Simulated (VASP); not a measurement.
Here is a VASP 6.6.1 calculation.

Contents of INCAR:

```
SYSTEM = SnPtSe2S2
  ALGO = Normal
  DIPOL = 0.5 0.5 0.504
  EDIFF = 1E-6
  ENCUT = 400
  GGA = PE
  GGA_COMPAT = .False.
  IDIPOL = 3
  ISIF = 2
  ISMEAR = 0
  LASPH = .True.
  LCHARG = .True.
  LDIPOL = .True.
  LELF = .True.
  LREAL = .False.
  LVACPOTAV = .True.
  LVHAR = .True.
  LWAVE = .False.
  NBANDS = 33
  NELM = 120
  NELMDL = -8
  PREC = Accurate
  SIGMA = 0.04
```

The input KPOINTS:

```
k-points
0
Gamma
  12 12 1
  0 0 0
```

POSCAR

```
SnPtSe2S2
1.0
    3.7248276278      0.0000000000      0.0000000000
   -1.8624138139      3.2257953504      0.0000000000
    0.0000000000      0.0000000000     24.1800000000
S Sn Se Pt
2 1 2 1
Direct
    0.3333333333      0.6666666667      0.3043330264
    0.6666666667      0.3333333333      0.4259825306
    0.0000000000      0.0000000000      0.3651321242
    0.0000000000      0.0000000000      0.5872599071
    0.3333333333      0.6666666667      0.6965148133
    0.6666666667      0.3333333333      0.6418694098
```

Potentials or basis: VASP PAW PBE potentials, release 64 (S, Sn_d, Se, Pt).

Command:

```sh
$ cat potpaw_PBE.64/S/POTCAR potpaw_PBE.64/Sn_d/POTCAR potpaw_PBE.64/Se/POTCAR potpaw_PBE.64/Pt/POTCAR > POTCAR
$ mpirun -np 1 vasp_std > vasp.out
```

(1) Predict the largest force.

(2) What does it give for the band gap on the k mesh?

Results:

(1) 0.005 eV/Å.

(2) 0.44 eV (least direct gap 1.16 eV).

Caveat: spin-orbit coupling is left out, which moves the levels of the heavy elements.

Time and hardware: the PBE single point behind this (6 atoms in its input) took 4.7 min (wall time) on one MPI rank of Intel Xeon (Emerald Rapids). The host was shared, so the time is rough.
